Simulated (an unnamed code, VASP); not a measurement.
# Two plane-wave programs on Be3ZnSe4

```
CELL_PARAMETERS angstrom
5.10050 0.00000 0.00000
0.00000 5.10050 0.00000
0.00000 0.00000 5.10050
ATOMIC_POSITIONS crystal
Be 0.00000 0.50000 0.50000
Be 0.50000 0.00000 0.50000
Be 0.50000 0.50000 0.00000
Zn 0.00000 0.00000 0.00000
Se 0.50000 0.00000 0.00000
Se 0.00000 0.50000 0.00000
Se 0.00000 0.00000 0.50000
Se 0.50000 0.50000 0.50000
```

Alike in both runs: functional PBE; k mesh 2 × 2 × 2; occupations gaussian, width 0.15 eV; no spin polarisation.

The unnamed code relaxed the structure, and its values are those at the end. VASP's run is a single point on that final structure, the one shown.

|  | VASP | unnamed code |
| --- | --- | --- |
| version | VASP 6.6.1 | unnamed code |
| potentials or method | VASP PAW PBE potentials, release 64 (Be, Zn, Se) | scalar-relativistic, plane waves, PAW |
| plane-wave cutoff (eV) | 600 | 420 |
| valence electrons in the cell | 42 | 82 |

The unnamed code gave:

* gap on the k mesh at the Fermi level (eV): none
* pressure (GPa): -0.1

Task: Which values does VASP return?

Result: gap on the k mesh at the Fermi level (eV): none; pressure (GPa): 0.0.

A gap of «none» marks a metal or a gap that the smearing closes. VASP's potentials hold 42 valence electrons a cell and the unnamed code's 82, so a difference there can come from the potentials and not from the codes.

The k mesh is coarse, so the values compare programs but aren't converged.

Run times:

|  | unnamed code | VASP |
| --- | --- | --- |
| wall time | 6.3 s | not given |
| run on | 1 thread | 1 core |
| processor | Intel Xeon 6975P-C (Granite Rapids) | Intel Xeon 8259CL |
| launch command | `dft run input.yaml --threads 1 --pin off --max-ram 2560MiB --backend cpu --events-out ev --progress --plain --runs-dir out` | `mpirun -np 1 vasp_std > vasp.out` |

Each time is that of a single run on a shared host, so it is rough. The unnamed code's time covers its whole relaxation, of 5 steps. The unnamed code was a development build.
